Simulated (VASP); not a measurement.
# Al47O72 (a cell with a defect) in VASP: notebook, part 3 of 3

VASP 6.6.1. Earlier steps stand in the parts before.

### 4 Single point, PBEsol

INCAR

```
PREC = Accurate
ENCUT = 520
EDIFF = 1E-6
ISMEAR = -1
SIGMA = 0.05
LREAL = Auto
LASPH = True
NELM = 120
ALGO = Normal
ISIF = 2
LWAVE = False
LCHARG = False
GGA = PS
NELECT = 572.0
ISYM = -1
NBANDS = 352
GGA_COMPAT = False
```

KPOINTS

```
explicit points
1
Reciprocal
  0.25000000   0.25000000   0.25000000 1
```

POSCAR

```
Al47O72
1.0
    9.5478620000      0.0000000000      0.0000000000
   -4.7739310000      8.2686910000      0.0000000000
    0.0000000000      0.0000000000     13.0135760000
Al O
47 72
Direct
    0.3334970000      0.1624840000      0.1834110000
    0.3287450000      0.6665150000      0.1832640000
    0.8331230000      0.1667090000      0.1866710000
    0.8380060000      0.6720190000      0.1835340000
    0.1673460000      0.3339880000      0.0186670000
    0.1665610000      0.8332470000      0.0183230000
[... 111 lines left out ...]
    0.6665210000      0.4864950000      0.9164880000
    0.6663190000      0.9860730000      0.9167230000
```

Potentials or basis: VASP PAW PBE potentials, release 64 (Al, O).

Launch:

```console
> cat potpaw_PBE.64/Al/POTCAR potpaw_PBE.64/O/POTCAR > POTCAR
> mpirun -np 1 vasp_std > vasp.out
```

OUTCAR:

```text
PREC = Accurate
   ENCUT = 520
   EDIFF = 1E-6
   ISMEAR = -1
   LREAL = Auto
   LASPH = True
   NELM = 120
   ISIF = 2
   GGA = PS
   NELECT = 572.0
   ISYM = -1

 ion  position               nearest neighbor table
   1  0.333  0.162  0.183-  60 1.81  58 1.86  48 1.86  52 1.94  88 1.98  64 2.00  40 2.64  22 2.77
                            20 2.80  23 2.81  10 3.21  11 3.22   9 3.23
   2  0.329  0.667  0.183-  59 1.82  49 1.86  61 1.86  65 1.94  53 1.98  89 1.99  41 2.64  21 2.76
                            22 2.80  23 2.82  10 3.21   9 3.22  12 3.23
   3  0.833  0.167  0.187-  50 1.86  62 1.86  56 1.86  90 1.98  54 1.98  66 1.98  42 2.67  21 2.79
                            22 2.79  20 2.79  11 3.29  12 3.29   9 3.30
   4  0.838  0.672  0.184-  51 1.81  63 1.86  57 1.86  91 1.93  67 1.98  55 2.01  43 2.65  20 2.76
                            21 2.81  23 2.82  12 3.21  10 3.21  11 3.24
   5  0.167  0.334  0.019-  53 1.85  64 1.86  90 1.86 116 1.97 104 1.98  80 1.98  44 2.66  41 2.79
                            40 2.80  42 2.80  21 3.22  20 3.23  23 3.28
   6  0.167  0.833  0.018-  52 1.86  65 1.86  91 1.86  81 1.97 105 1.97 117 1.97  45 2.65  43 2.81
                            40 2.81  41 2.81  22 3.24  20 3.24  21 3.24
   7  0.665  0.333  0.019-  88 1.85  55 1.86  66 1.86  82 1.97 118 1.97 106 1.98  46 2.66  40 2.79
                            42 2.81  43 2.81  22 3.22  21 3.23  23 3.28
   8  0.666  0.832  0.019-  67 1.85  89 1.86  54 1.86 107 1.97  83 1.97 119 1.98  47 2.65  43 2.79
                            41 2.80  42 2.80  20 3.23  22 3.23  23 3.29
   9  0.177  0.338  0.315-  60 1.81 100 1.87  49 1.88  56 1.91  72 1.97  76 2.05  13 2.68  17 2.83
                            18 2.86   2 3.22   1 3.23   3 3.30
  10  0.167  0.834  0.315-  61 1.86  57 1.86  48 1.86 101 1.97  73 1.97  77 1.97  14 2.66  19 2.79
                            17 2.80  18 2.80   4 3.21   1 3.21   2 3.21
  11  0.663  0.340  0.315-  51 1.81  78 1.88  58 1.88  62 1.91 102 1.97  74 2.04  15 2.68  18 2.82
                            19 2.85   1 3.22   4 3.24   3 3.29
[... 127 lines left out ...]
 103  0.821  0.989  0.416-  17 1.86  38 1.87  16 2.01  12 2.04
 104  0.320  0.333  0.916-  40 1.86  31 1.86  44 1.97   5 1.98
 105  0.319  0.833  0.917-  41 1.86  30 1.86   6 1.97  45 1.97
 106  0.820  0.333  0.917-  29 1.86  42 1.87  46 1.98   7 1.98
[... 11 lines left out ...]
 118  0.667  0.486  0.916-  43 1.85  31 1.86  46 1.97   7 1.97
 119  0.666  0.986  0.917-  30 1.86  42 1.86  47 1.97   8 1.98

IMPORTANT INFORMATION: All symmetrisations will be switched off!
NOSYMM: (Re-)initialisation of all symmetry stuff for point group C_1.

----------------------------------------------------------------------------------------

                                     Primitive cell

  volume of cell :    1027.4000

  direct lattice vectors                    reciprocal lattice vectors
     9.547862000  0.000000000  0.000000000     0.104735489  0.060469063  0.000000000
    -4.773931000  8.268691000  0.000000000     0.000000000  0.120938127  0.000000000
     0.000000000  0.000000000 13.013576000     0.000000000  0.000000000  0.076842829

  length of vectors
     9.547862000  9.547861962 13.013576000     0.120938126  0.120938127  0.076842829

  position of ions in fractional coordinates (direct lattice)
     0.333497000  0.162484000  0.183411000
     0.328745000  0.666515000  0.183264000
     0.833123000  0.166709000  0.186671000
     0.838006000  0.672019000  0.183534000
     0.167346000  0.333988000  0.018667000
     0.166561000  0.833247000  0.018323000
[... 111 lines left out ...]
     0.666521000  0.486495000  0.916488000
     0.666319000  0.986073000  0.916723000

  ion indices of the primitive-cell ions
   primitive index   ion index
                 1           1
                 2           2
                 3           3
                 4           4
                 5           5
                 6           6
[... 102 lines left out ...]
               109         109
               110         110
   k-points           NKPTS =      1   k-points in BZ     NKDIM =      1   number of bands    NBANDS=    352
   number of dos      NEDOS =    301   number of ions     NIONS =    119
   total plane-waves  NPLWV = 508032
   dimension x,y,z NGX =    72 NGY =   72 NGZ =   98
   dimension x,y,z NGXF=   144 NGYF=  144 NGZF=  196
   ions per type =              47  72
   NGX,Y,Z   is equivalent  to a cutoff of  12.54, 12.54, 12.52 a.u.
   NGXF,Y,Z  is equivalent  to a cutoff of  25.07, 25.07, 25.04 a.u.
 SYSTEM =  unknown system
   PREC   = accura    normal or accurate (medium, high low for compatibility)
   ISTART =      0    job   : 0-new  1-cont  2-samecut
   ICHARG =      2    charge: 1-file 2-atom 10-const
   ISPIN  =      1    spin polarized calculation?
   LNONCOLLINEAR =      F non collinear calculations
   LSORBIT =      F    spin-orbit coupling
   LASPH  =      T    aspherical Exc in radial PAW
   ENCUT  =  520.0 eV  38.22 Ry    6.18 a.u.  17.75 17.75 24.20*2*pi/ulx,y,z
   NELM   =    120;   NELMIN=  2; NELMDL= -5     # of ELM steps
   EDIFF  = 0.1E-05   stopping-criterion for ELM
   LREAL  =      T    real-space projection
   EDIFFG = 0.1E-04   stopping-criterion for IOM
   NSW    =      0    number of steps for IOM
   IBRION =     -1    ionic relax: 0-MD 1-quasi-New 2-CG
   NFREE  =      0    steps in history (QN), initial steepest desc. (CG)
   ISIF   =      2    stress and relaxation
   ISYM   =     -1    0-nonsym 1-usesym 2-fastsym
   POTIM  = 0.5000    time-step for ionic-motion
   TEBEG  =    0.0;   TEEND  =   0.0 temperature during run
   PSTRESS=    0.0 pullay stress
   NELECT =     572.0000    total number of electrons
   NUPDOWN=      -1.0000    fix difference up-down
   EMIN   =  10.00;   EMAX   =-10.00  energy-range for DOS
   EFERMI =   0.00;   METHOD = LEGACY
   ISMEAR =    -1;   SIGMA  =   0.05  broadening in eV -4-tet -1-fermi 0-gaus
   EFERMI_NEDOS =   21; number of points for ismear=-14 and -15
   IALGO  =     38    algorithm
   IMIX   =      4    mixing-type and parameters
     AMIX     =   0.40;   BMIX     =  1.00
     AMIX_MAG =   1.60;   BMIX_MAG =  1.00
  volume/ion in A,a.u.               =       8.63        58.26
  Fermi-wavevector in a.u.,A,eV,Ry     =   1.346771  2.545028 24.678129  1.813791
  Thomas-Fermi vector in A             =   2.474576
   LORBIT       =      0    0 simple, 1 ext, 2 COOP (PROOUT), +10 PAW based schemes
   GGA     = PS    functional components
   LHFCALC =     F    Hartree Fock is set to
   AEXX    =    0.0000 exact exchange contribution
   IVDW    =     0    specifies the selected vdW correction
   LEPSILON=     F    determine dielectric tensor
   LRPA    =     F    only Hartree local field effects (RPA)
 non-spin polarized calculation
  energy-cutoff  :      520.00
  volume of cell :     1027.40
 maximum number of plane-waves:     27659
 NGX is ok and might be reduce to    70

 number of electron     571.9999885 magnetization

 Free energy of the ion-electron system (eV)
  ---------------------------------------------------
  ext. energy  EPLUGINS =         0.00000000
  ---------------------------------------------------
  free energy    TOTEN  =      -933.30646280 eV

  energy without entropy =     -933.04655348  energy(sigma->0) =     -933.17650814

 E-fermi :   5.7928     XC(G=0): -11.8319

 val. band max:        5.7900236629   @ k =   0.2500   0.2500   0.2500
 cond. band min:       5.9055906568   @ k =   0.2500   0.2500   0.2500
 fundamental gap:      0.1155669939
 Fermi energy:         5.7928191097

 k-point     1 :       0.2500    0.2500    0.2500
  band No.  band energies     occupation
      1     -13.1904      2.00000
      2     -12.9670      2.00000
      3     -12.9381      2.00000
      4     -12.8762      2.00000
      5     -12.7267      2.00000
      6     -12.6456      2.00000
[... 290 lines left out ...]
    297      14.9615      0.00000
    298      14.9825      0.00000
 [bands above 298 left out]

------------------------ aborting loop because EDIFF is reached ----------------------------------------

  FORCE on cell =-STRESS in cart. coord.  units (eV):
  Direction    XX          YY          ZZ          XY          YZ          ZX
  --------------------------------------------------------------------------------------
  -------------------------------------------------------------------------------------
  Total       -6.5893671     -5.5655098     -4.3986702      0.7367399     -0.0886667      0.1232639
  in kB      -10.2757785     -8.6791258     -6.8594997      1.1489079     -0.1382712      0.1922238
  external PRESSURE =      -8.6048013 kB  Pullay stress =       0.0000000 kB

 VOLUME and BASIS-vectors are now :
 -----------------------------------------------------------------------------
  energy-cutoff  :      520.00
  volume of cell :     1027.40
      direct lattice vectors                 reciprocal lattice vectors
     9.547862000  0.000000000  0.000000000     0.104735489  0.060469063  0.000000000
    -4.773931000  8.268691000  0.000000000     0.000000000  0.120938127  0.000000000
     0.000000000  0.000000000 13.013576000     0.000000000  0.000000000  0.076842829

 POSITION                                       TOTAL-FORCE (eV/Angst)
 -----------------------------------------------------------------------------------
      2.40850      1.34353      2.38683         0.022743      0.007585      0.007194
     -0.04308      5.51121      2.38492         0.021029     -0.042976      0.033145
      7.15869      1.37847      2.42926         0.012892      0.006496      0.020972
      4.79299      5.55672      2.38843        -0.036158      0.003128     -0.003918
      0.00336      2.76164      0.24292        -0.008731      0.027998      0.015553
     -2.38756      6.88986      0.23845        -0.014501     -0.001572      0.002350
[... 111 lines left out ...]
      4.04136      4.02268     11.92679         0.001868     -0.015253     -0.026851
      1.65448      8.15353     11.92984         0.000541     -0.001609     -0.005918
 -----------------------------------------------------------------------------------
    total drift:                                0.010469      0.010688      0.050669

  FREE ENERGIE OF THE ION-ELECTRON SYSTEM (eV)
  ---------------------------------------------------
  free  energy   TOTEN  =      -933.3064628050 eV

  energy  without entropy=     -933.0465534760  energy(sigma->0) =     -933.17650814
```

Run time: 21 min. Hardware: 1 thread of Intel Xeon 6975P-C (Granite Rapids), shared host; peak memory 1.1 GiB.

Results:

| Property | Result |
| --- | --- |
| Free energy | -933.3065 eV |
| Largest force | 0.087 eV/Å |

Forces on the atoms (eV/Å):
```
Al   0.023  0.008  0.007
Al   0.021 -0.043  0.033
Al   0.013  0.006  0.021
Al  -0.036  0.003 -0.004
Al  -0.009  0.028  0.016
Al  -0.015 -0.002  0.002
Al  -0.018  0.005  0.014
Al   0.037 -0.033  0.037
Al   0.010 -0.008  0.006
Al  -0.011 -0.006 -0.015
Al  -0.008  0.022  0.018
Al  -0.006 -0.019  0.005
Al  -0.024  0.020 -0.008
Al  -0.008  0.000  0.020
Al  -0.010 -0.011 -0.006
Al   0.031 -0.003 -0.020
Al  -0.043  0.014 -0.004
Al   0.018 -0.034  0.007
Al   0.026  0.023  0.003
Al  -0.010  0.007  0.028
Al  -0.015 -0.009  0.014
Al   0.017  0.003  0.023
Al   0.003  0.034  0.011
Al  -0.016 -0.008 -0.011
Al   0.023 -0.011 -0.010
Al   0.000  0.021 -0.020
Al  -0.008  0.005 -0.025
Al  -0.011 -0.001 -0.011
Al   0.004 -0.006 -0.009
Al  -0.004  0.016 -0.008
Al   0.003 -0.006  0.004
Al   0.007 -0.007 -0.022
Al  -0.015 -0.020 -0.028
Al   0.009  0.004 -0.008
Al   0.003  0.006 -0.020
Al  -0.001  0.022  0.008
Al   0.023 -0.041  0.025
Al   0.013  0.011 -0.085
Al  -0.036 -0.001  0.004
Al   0.018  0.038  0.019
Al   0.022 -0.036  0.028
Al   0.008  0.017  0.016
Al  -0.036 -0.013  0.036
Al  -0.004 -0.006 -0.005
Al  -0.010 -0.013 -0.004
Al   0.009  0.005  0.006
Al   0.017  0.005 -0.007
O    0.004 -0.017 -0.004
O   -0.017  0.015 -0.011
O    0.000 -0.005 -0.014
O   -0.020 -0.031 -0.030
O    0.005 -0.012 -0.005
O   -0.033  0.007 -0.023
O    0.003  0.000 -0.017
O    0.005  0.003  0.014
O    0.002  0.010 -0.006
O    0.016 -0.003 -0.005
O    0.000 -0.008 -0.016
O    0.033  0.008 -0.051
O   -0.013  0.026 -0.044
O   -0.002  0.015 -0.011
O   -0.017 -0.010 -0.003
O    0.018 -0.004 -0.008
O   -0.001 -0.007  0.009
O   -0.001  0.013 -0.009
O   -0.002 -0.012 -0.005
O    0.034  0.027 -0.039
O    0.000  0.003  0.006
O    0.001  0.041  0.012
O   -0.007  0.001  0.007
O    0.009  0.001  0.010
O    0.011 -0.006  0.017
O    0.001  0.005 -0.010
O    0.013 -0.025  0.031
O   -0.014 -0.044  0.025
O   -0.029  0.001  0.023
O    0.011 -0.002 -0.004
O   -0.007  0.023 -0.003
O   -0.021  0.004  0.023
O    0.006  0.007  0.004
O    0.003  0.013 -0.002
O    0.013 -0.003 -0.002
O    0.003  0.016 -0.009
O   -0.012  0.004  0.011
O    0.003  0.006  0.012
O   -0.017  0.009 -0.003
O   -0.004  0.004  0.011
O   -0.003 -0.048 -0.018
O    0.000  0.009 -0.003
O   -0.010  0.004 -0.012
O    0.010  0.009 -0.006
O   -0.029 -0.013  0.011
O    0.005  0.005  0.011
O   -0.004 -0.011  0.004
O    0.003 -0.003 -0.002
O   -0.006  0.002 -0.002
O    0.006  0.014  0.008
O    0.003  0.001  0.003
O    0.031 -0.005  0.021
O    0.036  0.013 -0.005
O   -0.003 -0.008 -0.010
O   -0.001  0.002  0.012
O   -0.010  0.017  0.022
O   -0.018  0.002 -0.016
O    0.002  0.002  0.000
O   -0.009 -0.009 -0.003
O   -0.008  0.016 -0.010
O    0.004 -0.008  0.018
O    0.021 -0.001  0.005
O    0.001 -0.004  0.016
O    0.005  0.002  0.005
O    0.002 -0.005  0.002
O   -0.007  0.006  0.015
O   -0.001 -0.017  0.002
O   -0.010 -0.008 -0.001
O    0.004  0.000  0.002
O    0.006 -0.005  0.002
O    0.002 -0.015 -0.027
O    0.001 -0.002 -0.006
```

Levels at points of the mesh, in eV from the Fermi level:
```tsv
k point	band 284	band 285	band 286	band 287	band 288	band 289	band 290	band 291
(0.25, 0.25, 0.25)	-0.12	-0.09	-0.03	0.00	0.11	7.08	7.75	7.87
```

Caveat: the cell carries a net charge on a neutralising background, which shifts energy and pressure; the cell is charged against a uniform background, so pressure and absolute levels hang on convention; the PAW data sets were made with another functional, which shifts forces and pressure a little.
